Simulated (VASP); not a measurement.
Crystal: BeH2.

```
Be H
1.0
     3.33416   -1.91875    0.00000
     3.33416    1.91875    0.00000
     0.00000    0.00000    3.81863
Be H
2 4
Direct
  0.30844 0.69156 0.25000
  0.69156 0.30844 0.75000
  0.36079 0.97240 0.75000
  0.97240 0.36079 0.25000
  0.02760 0.63921 0.75000
  0.63921 0.02760 0.25000
```

The cell was built from a structure type or drawn by symmetry, and may not be a known phase.

- Program: VASP 6.6.1
- Task: relaxation of cell and atoms
- Functional: PBE
- Potentials or basis: VASP PAW PBE potentials, release 64 (Be, H)
- Cutoff: 600 eV
- k mesh: 4 × 4 × 3
- Occupations: gaussian, width 0.15 eV
- Spin: no spin polarisation

At the start: pressure -20.3 GPa; volume 8.14 Å³/atom.

Question: Where does the relaxation end?

Answer: Over 27 steps the energy falls by 858.6 meV/atom and the volume is 7.58 Å³/atom (-6.9 %); space group Cmcm (No. 63, to 0.1 Å) before and after.

The path:
| step | energy change (eV) | largest force (eV/Å) | pressure (GPa) | volume (Å³) |
| --- | --- | --- | --- | --- |
| 1 | 0.0000 | 0.5874 | -20.28 | 48.86 |
| 2 | -0.9989 | 0.6383 | -18.00 | 41.92 |
| 3 | -2.0546 | 1.2872 | 25.17 | 24.97 |
| 4 | -2.1958 | 1.0189 | 1.73 | 29.86 |
| 5 | -2.2227 | 1.0968 | 6.67 | 28.52 |
| 6 | -2.6094 | 0.5426 | 10.35 | 27.54 |
| 7 | -2.6950 | 0.1265 | 15.61 | 26.75 |
| 8 | -2.9482 | 0.1862 | 3.73 | 29.43 |
| 9 | -3.0955 | 0.5186 | -6.37 | 33.07 |
| 10 | -2.9708 | 0.9466 | -17.36 | 40.96 |
| 11 | -3.1241 | 0.6692 | -10.35 | 34.96 |
| 12 | -3.2451 | 0.6866 | -11.64 | 35.78 |
| 13 | -3.5551 | 0.6896 | -13.71 | 38.19 |
| 14 | -4.0073 | 0.9193 | -14.43 | 42.71 |
| 15 | -4.2567 | 1.6143 | -11.00 | 50.04 |
| 16 | -4.2964 | 1.2480 | -13.08 | 45.90 |
| 17 | -4.7981 | 0.8324 | -7.48 | 45.08 |
| 18 | -4.9819 | 0.5869 | -2.75 | 44.30 |
| 19 | -4.6525 | 1.8321 | 13.48 | 42.36 |
| 20 | -5.0336 | 0.8273 | -0.66 | 43.95 |
| 21 | -5.0300 | 1.1178 | 3.30 | 43.45 |
| 22 | -5.0454 | 0.9599 | 1.03 | 43.72 |
| 23 | -5.1264 | 0.3241 | 2.47 | 43.85 |
| 24 | -5.1315 | 0.0949 | 3.06 | 43.89 |
| 25 | -5.1465 | 0.0400 | 1.30 | 44.73 |
| 26 | -5.1482 | 0.1046 | 0.44 | 45.17 |
| 27 | -5.1513 | 0.0468 | 0.28 | 45.49 |

Final structure:
```cif
data_structure
_symmetry_space_group_name_H-M 'P 1'
_symmetry_Int_Tables_number 1
_cell_length_a 4.6135
_cell_length_b 4.6135
_cell_length_c 5.0817
_cell_angle_alpha 90.000
_cell_angle_beta 90.000
_cell_angle_gamma 24.869
_cell_volume 45.49
loop_
_atom_site_label
_atom_site_type_symbol
_atom_site_fract_x
_atom_site_fract_y
_atom_site_fract_z
_atom_site_occupancy
Be1 Be 0.21122 0.78878 0.25000 1
Be2 Be 0.78878 0.21122 0.75000 1
H1 H 0.41413 0.82763 0.75000 1
H2 H 0.82763 0.41413 0.25000 1
H3 H 0.17237 0.58587 0.75000 1
H4 H 0.58587 0.17237 0.25000 1
```

Caveat: the k points lie up to 0.81 Å⁻¹ apart in the final cell, too coarse for converged energies and pressures of a metal; a cell axis changed by over 15 % at a fixed basis, so the end point is rough; the relaxation stopped at a loose force limit of 0.08 eV/Å, so its end isn't a converged minimum.

Cost: the PBE cell relaxation behind this (6 atoms in its input) took 4.7 min of wall time on one MPI rank of Intel Xeon 8259CL. Command: `mpirun -np 1 vasp_std > vasp.out`. The host was shared with other jobs, which can slow a run.
